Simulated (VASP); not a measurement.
# ZnS (I-4m2) in VASP: further runs, part 2 of 2

VASP 6.6.1. Earlier steps stand in the parts before.

## Step 4: Single point, r2SCAN (in-plane strain -0.005)

POSCAR

```
ZnS
1.0
    2.6810443256      2.6810443256      0.0000000000
   -2.6810443256      2.6810443256      0.0000000000
    0.0000000000      2.6810443256      2.7026004609
Zn S
1 1
Direct
    0.7500000000      0.2500000000      0.5000000000
    0.0000000000      0.0000000000      0.0000000000
```

INCAR.step1

```
SYSTEM = ZnS
PREC     = Accurate       ! precision mode
ENCUT    = 520            ! plane-wave cutoff, eV
ISMEAR   = 0              ! smearing method
SIGMA    = 0.01           ! smearing width, eV
LREAL    = .False.        ! projectors in reciprocal space
LASPH    = .True.         ! aspherical terms in the spheres
NELM     = 80             ! most SCF steps
NBANDS   = 16             ! bands
GGA      = PE             ! functional
ALGO     = Normal         ! electronic algorithm
EDIFF    = 1E-4           ! SCF threshold, eV
LWAVE    = .True.         ! write WAVECAR
LCHARG   = .False.        ! write CHGCAR
```

INCAR.step2

```
SYSTEM = ZnS
PREC     = Accurate       ! precision mode
ENCUT    = 520            ! plane-wave cutoff, eV
EDIFF    = 1E-6           ! SCF threshold, eV
ISMEAR   = 0              ! smearing method
SIGMA    = 0.01           ! smearing width, eV
LREAL    = .False.        ! projectors in reciprocal space
LASPH    = .True.         ! aspherical terms in the spheres
NELM     = 80             ! most SCF steps
ALGO     = Normal         ! electronic algorithm
ISIF     = 2              ! what is computed and relaxed
LWAVE    = .False.        ! write WAVECAR
LCHARG   = .True.         ! write CHGCAR
METAGGA  = R2SCAN         ! meta-GGA
LMIXTAU  = .True.       
LELF     = .True.         ! ELF
LVHAR    = .True.       
NBANDS   = 16             ! bands
ISTART   = 1
```

KPOINTS

```
regular mesh
0
Gamma
  8 8 8
  0 0 0
```

Command:

```bash
$ cat potpaw_PBE.64/Zn/POTCAR potpaw_PBE.64/S/POTCAR > POTCAR
$ cp INCAR.step1 INCAR
$ mpirun -np 1 vasp_std > vasp.out
$ cp INCAR.step2 INCAR
$ mpirun -np 1 vasp_std > vasp.out
```

Run time: 1.9 min. Hardware: 1 thread of AMD EPYC 7R13 (Zen 3), shared host; peak memory 0.15 GiB.

It converged, with:

- Free energy: -18.8656 eV
- Pressure: 0.7 GPa
- Band gap on the k mesh: 2.74 eV

Stress tensor (GPa, compression positive):
```
0.76 0.00 0.00
0.00 0.76 0.00
0.00 0.00 0.45
```

Levels at points of the mesh, in eV from the valence-band top:
```csv
k point,band 7,band 8,band 9,band 10,band 11,band 12
"(0.00, 0.00, 0.00)",-0.03,0.00,0.00,2.74,6.88,6.88
"(0.50, 0.00, 0.00)",-5.51,-0.94,-0.90,3.84,7.34,7.41
"(0.50, 0.50, 0.00)",-4.67,-2.37,-2.35,3.67,4.44,11.90
"(0.00, 0.00, 0.50)",-4.72,-2.32,-2.32,3.71,4.53,11.81
```

Caveat: the cell differs from its parent crystal (in-plane strain -0.005); the PAW data sets were made with another functional, which shifts forces and pressure a little.

## Step 5: Single point, r2SCAN (in-plane strain -0.005, then relaxed in part)

POSCAR: that of step 4 with these lines changed.

```diff
@@ -4,3 +4,3 @@
    -2.6810443256      2.6810443256      0.0000000000
-    0.0000000000      2.6810443256      2.7026004609
+    0.0000000000      2.6810443256      2.7105279608
 Zn S
```

INCAR.step1

```
SYSTEM = ZnS
ALGO = Normal
EDIFF = 1E-4
ENCUT = 520
GGA = PE
ISMEAR = 0
LASPH = .True.
LCHARG = .False.
LREAL = .False.
LWAVE = .True.
NBANDS = 16
NELM = 60
PREC = Accurate
SIGMA = 0.01
```

INCAR.step2

```
SYSTEM = ZnS
ALGO = Normal
EDIFF = 1E-6
ENCUT = 520
ISIF = 2
ISMEAR = 0
ISTART = 1
LASPH = .True.
LCHARG = .True.
LELF = .True.
LMIXTAU = .True.
LREAL = .False.
LVHAR = .True.
LWAVE = .False.
METAGGA = R2SCAN
NBANDS = 16
NELM = 60
PREC = Accurate
SIGMA = 0.01
```

KPOINTS

```
k-points
0
Gamma
  8 8 8
  0 0 0
```

Potentials or basis: VASP PAW PBE potentials, release 64 (Zn, S).

Command:

```bash
$ cat potpaw_PBE.64/Zn/POTCAR potpaw_PBE.64/S/POTCAR > POTCAR
$ cp INCAR.step1 INCAR
$ mpirun -np 1 vasp_std > vasp.out
$ cp INCAR.step2 INCAR
$ mpirun -np 1 vasp_std > vasp.out
```

OUTCAR:

```text
SYSTEM = ZnS
   EDIFF = 1E-6
   ENCUT = 520
   ISIF = 2
   ISMEAR = 0
   ISTART = 1
   LASPH = .True.
   LREAL = .False.
   METAGGA = R2SCAN
   NELM = 60
   PREC = Accurate

 ion  position               nearest neighbor table
   1  0.750  0.250  0.500-   2 2.33   2 2.33   2 2.33   2 2.33
   2  0.000  0.000  0.000-   1 2.33   1 2.33   1 2.33   1 2.33

  LATTYP: Found a body centered tetragonal cell.
 ALAT       =     3.7915692466
 C/A-ratio  =     1.4297657695

  Lattice vectors:

 A1 = (   2.6810443256,   0.0000000000,  -2.7105279608)
 A2 = (  -2.6810443256,   0.0000000000,  -2.7105279608)
 A3 = (   0.0000000000,   2.6810443256,   2.7105279608)

Analysis of symmetry for initial positions (statically):
=====================================================================
 Subroutine PRICEL returns:
 Original cell was already a primitive cell.

 Routine SETGRP: Setting up the symmetry group for a
 body centered tetragonal supercell.

 Subroutine GETGRP returns: Found  8 space group operations
 (whereof  8 operations were pure point group operations)
 out of a pool of 16 trial point group operations.

The static configuration has the point symmetry D_2d.

Analysis of symmetry for dynamics (positions and initial velocities):
=====================================================================
 Subroutine PRICEL returns:
 Original cell was already a primitive cell.

 Routine SETGRP: Setting up the symmetry group for a
 body centered tetragonal supercell.

 Subroutine GETGRP returns: Found  8 space group operations
 (whereof  8 operations were pure point group operations)
 out of a pool of 16 trial point group operations.

The dynamic configuration has the point symmetry D_2d.

 Subroutine INISYM returns: Found  8 space group operations
 (whereof  8 operations are pure point group operations),
 and found     1 'primitive' translations

----------------------------------------------------------------------------------------

[... 111 lines left out ...]
     AMIX     =   0.40;   BMIX     =  1.00
     AMIX_MAG =   1.60;   BMIX_MAG =  1.00
  volume/ion in A,a.u.               =      19.48       131.48
  Fermi-wavevector in a.u.,A,eV,Ry     =   1.265518  2.391483 21.790222  1.601536
  Thomas-Fermi vector in A             =   2.398767
   LORBIT       =      0    0 simple, 1 ext, 2 COOP (PROOUT), +10 PAW based schemes
   METAGGA = R2SCAN    functional components
   LHFCALC =     F    Hartree Fock is set to
   AEXX    =    0.0000 exact exchange contribution
   IVDW    =     0    specifies the selected vdW correction
   LEPSILON=     F    determine dielectric tensor
   LRPA    =     F    only Hartree local field effects (RPA)
 non-spin polarized calculation
 Gauss-broadening in eV      SIGMA  =   0.01
  energy-cutoff  :      520.00
  volume of cell :       38.97
 maximum number of plane-waves:      1059
   NGX = 15   NGY = 15   NGZ = 15

 number of electron      18.0000010 magnetization

 Free energy of the ion-electron system (eV)
  ---------------------------------------------------
  ext. energy  EPLUGINS =         0.00000000
  ---------------------------------------------------
  free energy    TOTEN  =       -18.86569279 eV

  energy without entropy =      -18.86569279  energy(sigma->0) =      -18.86569279

 E-fermi :   2.0084     XC(G=0): -10.3469

 val. band max:        1.9610751299   @ k =   0.0000   0.0000   0.0000
 cond. band min:       4.6809383060   @ k =   0.0000   0.0000   0.0000
 fundamental gap:      2.7198631762
 Fermi energy:         2.0084213967

 k-point     1 :       0.0000    0.0000    0.0000
  band No.  band energies     occupation
      1     -11.8173      2.00000
      2      -4.6058      2.00000
      3      -4.5993      2.00000
      4      -4.5993      2.00000
      5      -4.0410      2.00000
      6      -4.0384      2.00000
[... 433 lines left out ...]
      3      -4.4928      2.00000
      4      -4.4699      2.00000
      5      -4.0565      2.00000
      6      -4.0056      2.00000
[... 8 lines left out ...]
     15      15.0452      0.00000
     16      15.8935      0.00000

 [... further k-points ...]

------------------------ aborting loop because EDIFF is reached ----------------------------------------

  FORCE on cell =-STRESS in cart. coord.  units (eV):
  Direction    XX          YY          ZZ          XY          YZ          ZX
  --------------------------------------------------------------------------------------
  -------------------------------------------------------------------------------------
  Total        0.1381031      0.1381031      0.0323384      0.0000000      0.0000000      0.0000000
  in kB        5.6783511      5.6783511      1.3296504      0.0000000      0.0000000      0.0000000
  external PRESSURE =       4.2287842 kB  Pullay stress =       0.0000000 kB

 VOLUME and BASIS-vectors are now :
 -----------------------------------------------------------------------------
  energy-cutoff  :      520.00
  volume of cell :       38.97
      direct lattice vectors                 reciprocal lattice vectors
     2.681044326  2.681044326  0.000000000     0.186494492  0.186494492 -0.184465907
    -2.681044326  2.681044326  0.000000000    -0.186494492  0.186494492 -0.184465907
     0.000000000  2.681044326  2.710527961     0.000000000  0.000000000  0.368931815

 POSITION                                       TOTAL-FORCE (eV/Angst)
 -----------------------------------------------------------------------------------
      1.34052      4.02157      1.35526        -0.000000     -0.000000      0.000000
      0.00000      0.00000      0.00000         0.000000      0.000000      0.000000
 -----------------------------------------------------------------------------------
    total drift:                                0.000025      0.000000     -0.000000

  FREE ENERGIE OF THE ION-ELECTRON SYSTEM (eV)
  ---------------------------------------------------
  free  energy   TOTEN  =       -18.8656927858 eV

  energy  without entropy=      -18.8656927858  energy(sigma->0) =      -18.86569279
```

OUTCAR.step1:

```text
SYSTEM = ZnS
   EDIFF = 1E-4
   ENCUT = 520
   GGA = PE
   ISMEAR = 0
   LASPH = .True.
   LREAL = .False.
[... 677 lines left out ...]
      1.34052      4.02157      1.35526        -0.000000      0.000000      0.000000
      0.00000      0.00000      0.00000         0.000000     -0.000000      0.000000
 -----------------------------------------------------------------------------------
    total drift:                                0.000000      0.000000     -0.000000

  FREE ENERGIE OF THE ION-ELECTRON SYSTEM (eV)
  ---------------------------------------------------
  free  energy   TOTEN  =        -6.8397844912 eV

  energy  without entropy=       -6.8397844912  energy(sigma->0) =       -6.83978449
```

OSZICAR.step1:

```text
N       E                     dE             d eps       ncg     rms          rms(c)
DAV:   1     0.835325540949E+02    0.83533E+02   -0.85066E+03  1888   0.133E+03
DAV:   2    -0.195424506901E+01   -0.85487E+02   -0.79276E+02  2160   0.259E+02
DAV:   3    -0.721330572377E+01   -0.52591E+01   -0.52346E+01  2272   0.604E+01
DAV:   4    -0.726722602370E+01   -0.53920E-01   -0.53900E-01  2416   0.644E+00
DAV:   5    -0.726775572443E+01   -0.52970E-03   -0.52969E-03  2336   0.605E-01    0.702E+00
DAV:   6    -0.686093745094E+01    0.40682E+00   -0.73742E-01  2808   0.302E+01    0.548E+00
DAV:   7    -0.684013844433E+01    0.20799E-01   -0.25362E-01  2280   0.458E+00    0.278E+00
DAV:   8    -0.683939984227E+01    0.73860E-03   -0.52138E-03  2472   0.915E-01    0.733E-01
DAV:   9    -0.683962520721E+01   -0.22536E-03   -0.12872E-03  2304   0.285E-01    0.942E-02
DAV:  10    -0.683979342546E+01   -0.16822E-03   -0.23225E-04  2272   0.120E-01    0.406E-02
DAV:  11    -0.683978449116E+01    0.89343E-05   -0.29222E-05  1264   0.556E-02
   1 F= -.68397845E+01 E0= -.68397845E+01  d E =-.322952E-35
```

Run time: 1.7 min. Hardware: 1 thread of AMD EPYC 7R13 (Zen 3), shared host; peak memory 0.15 GiB.

Results:

```
Free energy            : -18.8657 eV
Pressure               : 0.4 GPa
Band gap on the k mesh : 2.72 eV
```

Levels at points of the mesh, in eV from the valence-band top:
| k point | band 5 | band 6 | band 7 | band 8 | band 9 | band 10 | band 11 | band 12 | band 13 | band 14 |
| --- | --- | --- | --- | --- | --- | --- | --- | --- | --- | --- |
| (0.00, 0.00, 0.00) | -6.00 | -6.00 | -0.04 | 0.00 | 0.00 | 2.72 | 6.88 | 6.88 | 6.88 | 12.20 |
| (0.50, 0.00, 0.00) | -5.97 | -5.80 | -5.49 | -0.95 | -0.89 | 3.83 | 7.33 | 7.42 | 9.45 | 12.91 |
| (0.50, 0.50, 0.00) | -5.92 | -5.78 | -4.65 | -2.37 | -2.35 | 3.67 | 4.43 | 11.89 | 12.84 | 12.93 |
| (0.00, 0.00, 0.50) | -5.92 | -5.79 | -4.72 | -2.30 | -2.30 | 3.73 | 4.54 | 11.76 | 12.91 | 12.91 |

Caveat: the cell differs from its parent crystal (in-plane strain -0.005, then relaxed in part); the PAW data sets were made with another functional, which shifts forces and pressure a little.

## Step 6: Single point, r2SCAN (in-plane strain +0.005, then relaxed in part)

POSCAR

```
ZnS
1.0
    2.7079894947      2.7079894947      0.0000000000
   -2.7079894947      2.7079894947      0.0000000000
    0.0000000000      2.7079894947      2.6785350867
Zn S
1 1
Direct
    0.7500000000      0.2500000000      0.5000000000
    0.0000000000      0.0000000000      0.0000000000
```

INCAR.step1

```
PREC = Accurate ; ENCUT = 520
ISMEAR = 0 ; SIGMA = 0.01
LREAL = False ; LASPH = True
NELM = 100 ; NBANDS = 16
GGA = PE ; ALGO = Normal
EDIFF = 1E-4 ; LWAVE = True
LCHARG = False
```

INCAR.step2

```
PREC = Accurate ; ENCUT = 520
EDIFF = 1E-6 ; ISMEAR = 0
SIGMA = 0.01 ; LREAL = False
LASPH = True ; NELM = 100
ALGO = Normal ; ISIF = 2
LWAVE = False ; LCHARG = False
METAGGA = R2SCAN ; LMIXTAU = True
NBANDS = 16 ; ISTART = 1
```

KPOINTS

```
Automatic mesh
0
Gamma
  8 8 8
```

Potentials or basis: VASP PAW PBE potentials, release 64 (Zn, S).

Command:

```bash
$ cat potpaw_PBE.64/Zn/POTCAR potpaw_PBE.64/S/POTCAR > POTCAR
$ cp INCAR.step1 INCAR
$ mpirun -np 1 vasp_std > vasp.out
$ cp INCAR.step2 INCAR
$ mpirun -np 1 vasp_std > vasp.out
```

OUTCAR:

```text
PREC = Accurate
   ENCUT = 520
   EDIFF = 1E-6
   ISMEAR = 0
   LREAL = False
   LASPH = True
   NELM = 100
   ISIF = 2
   METAGGA = R2SCAN
   ISTART = 1

 ion  position               nearest neighbor table
   1  0.750  0.250  0.500-   2 2.34   2 2.34   2 2.34   2 2.34
   2  0.000  0.000  0.000-   1 2.34   1 2.34   1 2.34   1 2.34

  LATTYP: Found a body centered tetragonal cell.
 ALAT       =     3.8296754702
 C/A-ratio  =     1.3988313671

  Lattice vectors:

 A1 = (   2.7079894947,   0.0000000000,  -2.6785350867)
 A2 = (  -2.7079894947,   0.0000000000,  -2.6785350867)
 A3 = (   0.0000000000,   2.7079894947,   2.6785350867)

Analysis of symmetry for initial positions (statically):
=====================================================================
 Subroutine PRICEL returns:
 Original cell was already a primitive cell.

 Routine SETGRP: Setting up the symmetry group for a
 body centered tetragonal supercell.

 Subroutine GETGRP returns: Found  8 space group operations
 (whereof  8 operations were pure point group operations)
 out of a pool of 16 trial point group operations.

The static configuration has the point symmetry D_2d.

[... 161 lines left out ...]

 val. band max:        1.8961204556   @ k =   0.0000   0.0000   0.0000
 cond. band min:       4.5655340311   @ k =   0.0000   0.0000   0.0000
 fundamental gap:      2.6694135755
 Fermi energy:         1.9479855906

 k-point     1 :       0.0000    0.0000    0.0000
  band No.  band energies     occupation
      1     -11.8351      2.00000
      2      -4.6476      2.00000
      3      -4.6476      2.00000
      4      -4.6412      2.00000
      5      -4.0953      2.00000
      6      -4.0930      2.00000
[... 433 lines left out ...]
      3      -4.5408      2.00000
      4      -4.5119      2.00000
      5      -4.1092      2.00000
      6      -4.0671      2.00000
[... 8 lines left out ...]
     15      14.8645      0.00000
     16      15.9482      0.00000

 [... further k-points ...]

------------------------ aborting loop because EDIFF is reached ----------------------------------------

  FORCE on cell =-STRESS in cart. coord.  units (eV):
  Direction    XX          YY          ZZ          XY          YZ          ZX
  --------------------------------------------------------------------------------------
  -------------------------------------------------------------------------------------
  Total       -0.0842083     -0.0842083      0.0184045      0.0000000      0.0000000     -0.0000000
  in kB       -3.4343491     -3.4343491      0.7506087      0.0000000      0.0000000     -0.0000000
  external PRESSURE =      -2.0393632 kB  Pullay stress =       0.0000000 kB

 VOLUME and BASIS-vectors are now :
 -----------------------------------------------------------------------------
  energy-cutoff  :      520.00
  volume of cell :       39.28
      direct lattice vectors                 reciprocal lattice vectors
     2.707989495  2.707989495  0.000000000     0.184638826  0.184638826 -0.186669199
    -2.707989495  2.707989495  0.000000000    -0.184638826  0.184638826 -0.186669199
     0.000000000  2.707989495  2.678535087     0.000000000  0.000000000  0.373338399

 POSITION                                       TOTAL-FORCE (eV/Angst)
 -----------------------------------------------------------------------------------
      1.35399      4.06198      1.33927         0.000000     -0.000000      0.000000
      0.00000      0.00000      0.00000        -0.000000      0.000000      0.000000
 -----------------------------------------------------------------------------------
    total drift:                                0.000028      0.000000     -0.000000

  FREE ENERGIE OF THE ION-ELECTRON SYSTEM (eV)
  ---------------------------------------------------
  free  energy   TOTEN  =       -18.8656816795 eV

  energy  without entropy=      -18.8656816795  energy(sigma->0) =      -18.86568168
```

OUTCAR.step1:

```text
PREC = Accurate
   ENCUT = 520
   ISMEAR = 0
   LREAL = False
   LASPH = True
[... 678 lines left out ...]
      1.35399      4.06198      1.33927         0.000000      0.000000      0.000000
      0.00000      0.00000      0.00000         0.000000     -0.000000      0.000000
 -----------------------------------------------------------------------------------
    total drift:                                0.000000      0.000000     -0.000000

  FREE ENERGIE OF THE ION-ELECTRON SYSTEM (eV)
  ---------------------------------------------------
  free  energy   TOTEN  =        -6.8446337076 eV

  energy  without entropy=       -6.8446337076  energy(sigma->0) =       -6.84463371
```

OSZICAR.step1:

```text
N       E                     dE             d eps       ncg     rms          rms(c)
DAV:   1     0.824222820976E+02    0.82422E+02   -0.84921E+03  1888   0.132E+03
DAV:   2    -0.212555329399E+01   -0.84548E+02   -0.78211E+02  2120   0.256E+02
DAV:   3    -0.722244677673E+01   -0.50969E+01   -0.50737E+01  2328   0.594E+01
DAV:   4    -0.727170742091E+01   -0.49261E-01   -0.49247E-01  2368   0.617E+00
DAV:   5    -0.727221559727E+01   -0.50818E-03   -0.50817E-03  2328   0.593E-01    0.692E+00
DAV:   6    -0.686547822977E+01    0.40674E+00   -0.73667E-01  2824   0.300E+01    0.540E+00
DAV:   7    -0.684497422895E+01    0.20504E-01   -0.25043E-01  2312   0.453E+00    0.276E+00
DAV:   8    -0.684423688661E+01    0.73734E-03   -0.51521E-03  2432   0.887E-01    0.724E-01
DAV:   9    -0.684447311727E+01   -0.23623E-03   -0.12730E-03  2344   0.285E-01    0.952E-02
DAV:  10    -0.684464329967E+01   -0.17018E-03   -0.23576E-04  2232   0.126E-01    0.452E-02
DAV:  11    -0.684463370763E+01    0.95920E-05   -0.30661E-05  1304   0.647E-02
   1 F= -.68446337E+01 E0= -.68446337E+01  d E =-.722853E-39
```

Wall time 1.8 min (1 thread of AMD EPYC 7R13 (Zen 3), shared host); peak memory 0.15 GiB.

Results:

- Free energy: -18.8657 eV
- Pressure: -0.2 GPa
- Band gap on the k mesh: 2.67 eV

Stress tensor (GPa, compression positive):
```
-0.34  0.00  0.00
 0.00 -0.34  0.00
 0.00  0.00  0.08
```

Levels at points of the mesh, in eV from the valence-band top:
| k point | band 6 | band 7 | band 8 | band 9 | band 10 | band 11 | band 12 | band 13 |
| --- | --- | --- | --- | --- | --- | --- | --- | --- |
| (0.00, 0.00, 0.00) | -5.99 | -0.04 | -0.04 | 0.00 | 2.67 | 6.88 | 6.88 | 6.88 |
| (0.50, 0.00, 0.00) | -5.79 | -5.45 | -0.95 | -0.89 | 3.80 | 7.32 | 7.42 | 9.41 |
| (0.50, 0.50, 0.00) | -5.78 | -4.68 | -2.31 | -2.29 | 3.71 | 4.49 | 11.72 | 12.79 |
| (0.00, 0.00, 0.50) | -5.76 | -4.61 | -2.36 | -2.36 | 3.65 | 4.38 | 11.86 | 12.81 |

Caveat: the cell differs from its parent crystal (in-plane strain +0.005, then relaxed in part); the PAW data sets were made with another functional, which shifts forces and pressure a little.

## Step 7: Overview

```tsv
cell	gap on the mesh (eV)	pressure (GPa)
a = 3.773, b = 3.773, c = 3.814 Å, angles 60.4, 60.4, 90.0°, 2 atoms	2.72	0.7
a = 3.773, b = 3.773, c = 3.803 Å, angles 60.3, 60.3, 90.0°, 2 atoms	2.76	1.2
a = 3.792, b = 3.792, c = 3.807 Å, angles 60.1, 60.1, 90.0°, 2 atoms	2.74	0.7
a = 3.792, b = 3.792, c = 3.812 Å, angles 60.2, 60.2, 90.0°, 2 atoms	2.72	0.4
a = 3.830, b = 3.830, c = 3.809 Å, angles 59.8, 59.8, 90.0°, 2 atoms	2.67	-0.2
```

Alike in all rows: task single point; level r2SCAN; potentials or basis VASP PAW PBE potentials, release 64 (Zn, S); no spin polarisation; k mesh 8 × 8 × 8; cutoff (eV) 520; smearing gaussian 0.01 eV.

Caveats: the PAW data sets were made with another functional, which shifts forces and pressure a little.

Total energies depend on the potentials used, so only differences within one code and one set of settings carry meaning.
